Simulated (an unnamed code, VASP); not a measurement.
## GaN in VASP and in the unnamed code

INCAR

```
PREC     = Accurate       # precision mode
ENCUT    = 1330           # plane-wave cutoff, eV
EDIFF    = 1E-6           # SCF threshold, eV
ISMEAR   = 0              # smearing method
SIGMA    = 0.02           # smearing width, eV
LREAL    = False          # projectors in reciprocal space
LASPH    = True           # aspherical terms in the spheres
NELM     = 120            # most SCF steps
ALGO     = Normal         # electronic algorithm
ISIF     = 2              # what is computed and relaxed
LWAVE    = False          # write WAVECAR
LCHARG   = False          # write CHGCAR
GGA      = CA             # functional
NBANDS   = 16             # bands
GGA_COMPAT= False
```

File KPOINTS:

```
Automatic mesh
0
Gamma
  10 10 10
```

POSCAR

```
GaN
1.0
    0.0000000000      2.2276997608      2.2276997608
    2.2276997608      0.0000000000      2.2276997608
    2.2276997608      2.2276997608      0.0000000000
Ga N
1 1
Direct
    0.0000000000      0.0000000000      0.0000000000
    0.2500000000      0.2500000000      0.2500000000
```

Input for the unnamed code:

```yaml
crystal:
  lattice:
    - [0.0, 2.2276997608, 2.2276997608]
    - [2.2276997608, 0.0, 2.2276997608]
    - [2.2276997608, 2.2276997608, 0.0]
  atoms:
    - { symbol: Ga, position: [0.0, 0.0, 0.0] }
    - { symbol: "N", position: [0.25, 0.25, 0.25] }
basis:
  ecutwfc: 420
kpoints:
  mp_grid: { grid: [10, 10, 10] }
  band_path:
    path:
      - [[0.0, 0.0, 0.0], [-0.5, -0.5, 0.0], [-0.375, -0.375, 0.25]]
      - [[-0.375, 0.0, 0.375], [0.0, 0.0, 0.0], [0.0, 0.0, 0.5], [-0.5, -0.25, 0.25], [-0.5, -0.5, 0.0]]
    npoints: 10
hamiltonian:
  xc: lda
scf:
  occupations: { method: gaussian, width: 0.02 }
  n_extra_bands: 7
output:
  forces: true
  stress: true
  eigenvalues: true
```

Alike in both runs: task single point; functional LDA; k mesh 10 × 10 × 10; occupations gaussian, width 0.02 eV; no spin polarisation.

```csv
,VASP,unnamed code
version,VASP 6.6.1,unnamed code
potentials or method,"VASP PAW LDA potentials, release 64 (Ga_d, N_h)","scalar-relativistic, plane waves, PAW"
plane-wave cutoff (eV),1330,420
valence electrons in the cell,18,18
```

The unnamed code gave:

```
gap on the k mesh at the Fermi level (eV) : 1.96
least direct gap on the mesh (eV)         : 1.96
pressure (GPa)                            : 0.0
```

Task: Which values does VASP return?

Result: gap on the k mesh at the Fermi level (eV): 1.97; least direct gap on the mesh (eV): 1.97; pressure (GPa): 1.0.

LDA's correlation is that of Perdew and Zunger in VASP and of Perdew and Wang (1992) in the unnamed code.

Cost of the runs:

|  | VASP | unnamed code |
| --- | --- | --- |
| wall time | not given | 2.2 s |
| run on | 1 core | 2 threads |
| processor | AMD EPYC 7R43 (Zen 3) | Intel Xeon Platinum 8259CL (Skylake/Cascade Lake) |
| launch command | `mpirun -np 1 vasp_std > vasp.out` | `dft run input.yaml --threads 2 --pin off --max-ram 5120MiB --backend cpu --events-out ev --progress --plain --runs-dir out` |

Each time is that of a single run on a shared host, so it is rough. A run may also have computed things that aren't shown. The unnamed code was a development build. These times show the scale of the cost.
